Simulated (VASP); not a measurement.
Set up this calculation in VASP 6.6.1, as the native input.

```
Task                   : single point
Functional             : PBE
Potentials or basis    : VASP PAW PBE potentials, release 64 (Be, Li_sv)
Cutoff                 : 520 eV
k mesh                 : 4 × 4 × 3
Occupations            : gaussian, width 0.1 eV
Spin                   : no spin polarisation
Dipole correction      : no
Further INCAR settings : LREAL = Auto; ALGO = Normal; EDIFF = 1e-07; NBANDS = 32
```

The structure of LiBe16 (a cell with a defect) lies in POSCAR:

```
LiBe16
1.0
   -2.2900000000     -3.9663960000      0.0000000000
    3.4350000000     -1.9831980000      0.0000000000
    0.0000000000      0.0000000000      7.1768600000
Be Li
16 1
Direct
    0.7622827724      0.4957259239      0.0214893421
    0.5033729480      0.3510433918      0.2580857088
    0.7572157748      0.4942070231      0.4983629331
    0.5611858305      0.2814473222      0.7289777145
    0.5492416211      0.0476126091     -0.0070936315
    0.2574168587      0.8648616030      0.2115363822
    0.5027471841     -0.0160349195      0.4763974774
    0.2194072079      0.9890359552      0.7012584891
    0.2108752908      0.3473864384      0.0416279543
    0.0036194909      0.3735137217      0.2774473795
    0.2557119600      0.4733905061      0.5271798530
   -0.0052288326      0.4048323066      0.7774777549
    0.0002909636     -0.0799149035     -0.0384859117
    0.7573916007      0.8495626683      0.2348833612
    0.0012324624     -0.0268523031      0.4636012128
    0.7641995587      0.8332879154      0.7169140822
    0.3907430898      0.6516546363      0.8645928721
```

The input as run:

INCAR

```
PREC = Accurate ; ENCUT = 520
EDIFF = 1E-7 ; ISMEAR = 0
SIGMA = 0.1 ; LREAL = Auto
LASPH = T ; NELM = 100
ALGO = Normal ; ISIF = 2
LWAVE = F ; LCHARG = F
GGA = PE ; NBANDS = 32
```

KPOINTS

```
regular mesh
0
Gamma
  4 4 3
```

Potentials or basis: VASP PAW PBE potentials, release 64 (Be, Li_sv).

The run is started by

```bash
$ cat potpaw_PBE.64/Be/POTCAR potpaw_PBE.64/Li_sv/POTCAR > POTCAR
$ mpirun -np 1 vasp_std > vasp.out
```

It gave:

```yaml
Largest_force: 0.043 eV/Å
Band_gap_on_the_k_mesh: zero (an odd number of electrons rules out a gap without spin polarisation)
```

Caveat: the k points lie up to 0.40 Å⁻¹ apart, too coarse for converged energies and pressures of a metal.

Wall time 94 s on 1 thread of Intel(R) Xeon(R) 6975P-C (Granite Rapids), on a shared host, peak memory 0.26 GiB.
